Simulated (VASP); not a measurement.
Input of a VASP 6.6.1 run:

The input INCAR:

```
  ALGO = Normal
  EDIFF = 1E-6
  EDIFFG = -0.005
  ENCUT = 600
  IBRION = 2
  ISIF = 3
  ISMEAR = 0
  LASPH = T
  LCHARG = F
  LREAL = F
  LWAVE = F
  NELM = 100
  NSW = 100
  PREC = Accurate
  SIGMA = 0.1
```

The input KPOINTS:

```
k-points
0
Gamma
  18 18 18
```

The input POSCAR:

```
TiH2
1.0
   -1.5714794907      1.5714794907      2.0669868460
    1.5714794907     -1.5714794907      2.0669868460
    1.5714794907      1.5714794907     -2.0669868460
Ti H
1 2
Direct
    0.0000000000      0.0000000000      0.0000000000
    0.7500000000      0.2500000000      0.5000000000
    0.2500000000      0.7500000000      0.5000000000
```

Potentials or basis: VASP PAW LDA potentials, release 64 (Ti_sv, H).

The run is started by

```bash
$ cat potpaw_LDA.64/Ti_sv/POTCAR potpaw_LDA.64/H/POTCAR > POTCAR
$ mpirun -np 1 vasp_std > vasp.out
```

Problem. Predict the relaxed cell.

Solution. a = 3.032 Å, b = 3.032 Å, c = 3.032 Å, α = 117.26°, β = 117.26°, γ = 94.81°.

Problem. Estimate the band gap on the k mesh.

Solution. Zero (bands 7 and 8 overlap by 0.73 eV).

Final structure:
```
Ti H
1.0
    -1.57832    1.57832    2.05198
     1.57832   -1.57832    2.05198
     1.57832    1.57832   -2.05198
Ti H
1 2
Direct
  0.00000 0.00000 0.00000
  0.75000 0.25000 0.50000
  0.25000 0.75000 0.50000
```

Run time: the LDA cell relaxation behind this (3 atoms in its input) needed 2 min of wall time on one MPI rank of Intel Xeon 6975P-C (Granite Rapids). The host was shared, so the time is rough.
